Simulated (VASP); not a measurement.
## W: single point with LDA

W:

```xyz
1
Lattice="-1.5674 1.5674 1.5674 1.5674 -1.5674 1.5674 1.5674 1.5674 -1.5674" Properties=species:S:1:pos:R:3 pbc="T T T"
W     0.0000    0.0000    0.0000
```

```json
{"Program": "VASP 6.6.1", "Task": "single point", "Functional": "LDA", "Potentials or basis": "VASP PAW LDA potentials, release 64 (W_sv)", "Cutoff": "400 eV", "k mesh": "19 × 19 × 19", "Occupations": "fermi-dirac, width 0.1 eV", "Spin": "no spin polarisation", "Dipole correction": "no", "k mesh for the DOS": "29 × 29 × 29", "Occupations for the DOS": "tetrahedron", "Further INCAR settings": "ALGO = Normal; EDIFF = 1e-06; NBANDS = 13"}
```

The valence electrons inside the program's atomic spheres are W 12.19.

Levels at points of the mesh, in eV from the Fermi level:
| k point | band 3 | band 4 | band 5 | band 6 | band 7 | band 8 | band 9 | band 10 | band 11 | band 12 |
| --- | --- | --- | --- | --- | --- | --- | --- | --- | --- | --- |
| (0.00, 0.00, 0.00) | -37.52 | -37.52 | -9.75 | -1.36 | -1.36 | -1.36 | 2.21 | 2.21 | 14.59 | 14.59 |

It used 100 s of CPU time on 1 thread of Intel Xeon 8481C, on a shared host.

Caveat: spin-orbit coupling is left out, which moves the levels of the heavy elements.
